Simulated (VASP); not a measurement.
Runs of VASP 6.6.1 on Y. The structure is that of space group P6_3/mmc (No. 194), or close to it. The cells are those of the table. 

```csv
level,potentials or basis,spin,cell,gap on the mesh (eV),pressure (GPa)
LDA,"VASP PAW LDA potentials, release 64 (Y_sv)",off,"a = 3.672, b = 3.672, c = 5.769 Å, angles 90.0, 90.0, 120.0°, 2 atoms",none,(c)
r2SCAN,"VASP PAW PBE potentials, release 64 (Y_sv)",off,"a = 3.623, b = 3.623, c = 5.692 Å, angles 90.0, 90.0, 120.0°, 2 atoms",none,1.6
r2SCAN,"VASP PAW PBE potentials, release 64 (Y_sv)",off,"a = 3.719, b = 3.719, c = 5.843 Å, angles 90.0, 90.0, 120.0°, 2 atoms",none,-1.6
r2SCAN,"VASP PAW PBE potentials, release 64 (Y_sv)",off,"a = 3.598, b = 3.598, c = 5.653 Å, angles 90.0, 90.0, 120.0°, 2 atoms",none,2.6
r2SCAN,"VASP PAW PBE potentials, release 64 (Y_sv)",off,"a = 3.573, b = 3.573, c = 5.614 Å, angles 90.0, 90.0, 120.0°, 2 atoms",none,3.6
PBEsol,"VASP PAW PBE potentials, release 64 (Y_sv)","non-collinear, zero start, SOC","a = 3.647, b = 3.647, c = 5.731 Å, angles 90.0, 90.0, 120.0°, 2 atoms",-,(a)
LDA,"VASP PAW LDA potentials, release 64 (Y_sv)",off,"a = 3.719, b = 3.719, c = 5.843 Å, angles 90.0, 90.0, 120.0°, 2 atoms",none,-5.6
r2SCAN,"VASP PAW PBE potentials, release 64 (Y_sv)",off,"a = 3.672, b = 3.672, c = 5.769 Å, angles 90.0, 90.0, 120.0°, 2 atoms",none,-0.1
r2SCAN,"VASP PAW PBE potentials, release 64 (Y_sv)",off,"a = 3.695, b = 3.695, c = 5.806 Å, angles 90.0, 90.0, 120.0°, 2 atoms",none,(b)
LDA,"VASP PAW LDA potentials, release 64 (Y_sv)",off,"a = 3.695, b = 3.695, c = 5.806 Å, angles 90.0, 90.0, 120.0°, 2 atoms",none,-5.1
```

Alike in all rows: cutoff (eV) 520; smearing fermi-dirac 0.05 eV.

Problem. Estimate the missing entries.

Solution. (a) -2.2; (b) -0.9; (c) -4.5.

Caveats: the PAW data sets were made with another functional, which shifts forces and pressure a little (at least some runs); the cell stands under tension (at least some runs); the cell stands under pressure (at least some runs).

A k mesh can miss the band edges, and rows without SOC leave out spin-orbit coupling on Y.

A gap of «none» marks levels without a gap at the run's occupations.

Wall times with 2 atoms in the input: LDA single point (3 runs), 19 to 20 s each; r2SCAN single point (6 runs), 79 s to 1.7 min each; PBEsol single point with spin-orbit coupling, 2.3 min. They ran on one MPI rank of Intel Xeon 6975P-C (Granite Rapids). Launch command of the longest: `mpirun -np 1 vasp_ncl > vasp.out`. Each time covers all that its run computed. The hosts were shared with other jobs, which can slow a run.
